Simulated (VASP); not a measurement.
Here is a VASP 6.6.1 calculation.

File INCAR:

```
SYSTEM = Ge
PREC = Accurate ; ENCUT = 520
EDIFF = 1E-6 ; ISMEAR = 0
SIGMA = 0.15 ; LREAL = .False.
LASPH = .True. ; NELM = 60
ALGO = Normal ; ISIF = 2
LWAVE = .False. ; LCHARG = .False.
GGA = PS ; NBANDS = 36
```

Contents of KPOINTS:

```
Automatic mesh
0
Gamma
  12 12 8
  0 0 0
```

POSCAR

```
Ge
1.0
    3.9969678642      0.0000000000      0.0000000000
   -1.9984839321      3.4614757085      0.0000000000
    0.0000000000      0.0000000000      6.5963651330
Ge
4
Direct
    0.6666666667      0.3333333333      0.0401720601
    0.3333333333      0.6666666667      0.5856516529
    0.6666666667      0.3333333333      0.4143483471
    0.3333333333      0.6666666667      0.9598279399
```

Potentials or basis: VASP PAW PBE potentials, release 64 (Ge_d).

Run with:

```bash
$ cat potpaw_PBE.64/Ge_d/POTCAR > POTCAR
$ mpirun -np 1 vasp_std > vasp.out
```

Task: Predict the pressure.

Result: 0.4 GPa.

Task: Estimate the largest force.

Result: 1.744 eV/Å.

Forces in eV/Å, atoms in the order of the input:
```
Ge   0.000  0.000  1.283
Ge   0.000  0.000 -1.744
Ge   0.000  0.000  1.744
Ge   0.000  0.000 -1.283
```

Caveat: the cell differs from its parent crystal (atoms displaced along a vibrational mode); the PAW data sets were made with another functional, which shifts forces and pressure a little.

The PBEsol single point behind this (4 atoms in its input) took 6.2 min (wall time) on one MPI rank of AMD EPYC 7R13 (Zen 3). The host was shared, so the time is rough.
